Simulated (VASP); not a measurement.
Wanted: the native input for a VASP 6.6.1 run.

- Task: single point
- Functional: PBE
- Potentials or basis: VASP PAW PBE potentials, release 64 (Ra_sv, Se)
- Cutoff: 500 eV
- k mesh: 6 × 6 × 6
- Occupations: gaussian, width 0.05 eV
- Spin: no spin polarisation
- Dipole correction: no
- Further INCAR settings: ALGO = Normal; EDIFF = 1e-06; NBANDS = 15

The structure of RaSe lies in POSCAR:

```
RaSe
1.0
    4.5850799390      0.0000000000      0.0000000000
   -2.2925399695      3.9707957055      0.0000000000
    0.0000000000      0.0000000000      4.2066324882
Ra Se
1 1
Direct
    0.0000000000      0.0000000000      0.0000000000
    0.6666666667      0.3333333333      0.5000000000
```

The input as run:

INCAR

```
SYSTEM = RaSe
ALGO     = Normal         ! electronic algorithm
EDIFF    = 1E-6           ! SCF threshold, eV
ENCUT    = 500            ! plane-wave cutoff, eV
GGA      = PE             ! functional
GGA_COMPAT= .False.      
ISIF     = 2              ! what is computed and relaxed
ISMEAR   = 0              ! smearing method
LASPH    = .True.         ! aspherical terms in the spheres
LCHARG   = .False.        ! write CHGCAR
LREAL    = .False.        ! projectors in reciprocal space
LWAVE    = .False.        ! write WAVECAR
NBANDS   = 15             ! bands
NELM     = 120            ! most SCF steps
PREC     = Accurate       ! precision mode
SIGMA    = 0.05           ! smearing width, eV
```

KPOINTS

```
k-points
0
Gamma
  6 6 6
  0 0 0
```

Potentials or basis: VASP PAW PBE potentials, release 64 (Ra_sv, Se).

Run with:

```console
$ cat potpaw_PBE.64/Ra_sv/POTCAR potpaw_PBE.64/Se/POTCAR > POTCAR
$ mpirun -np 1 vasp_std > vasp.out
```

It gave:

```yaml
Pressure: 1.4 GPa
Band_gap_on_the_k_mesh: 1.73 eV
```

Caveat: spin-orbit coupling is left out, which moves the levels of the heavy elements.

It took 56 s on 1 thread of Intel Xeon 8259CL, with other jobs on the host, peak memory 0.22 GiB.
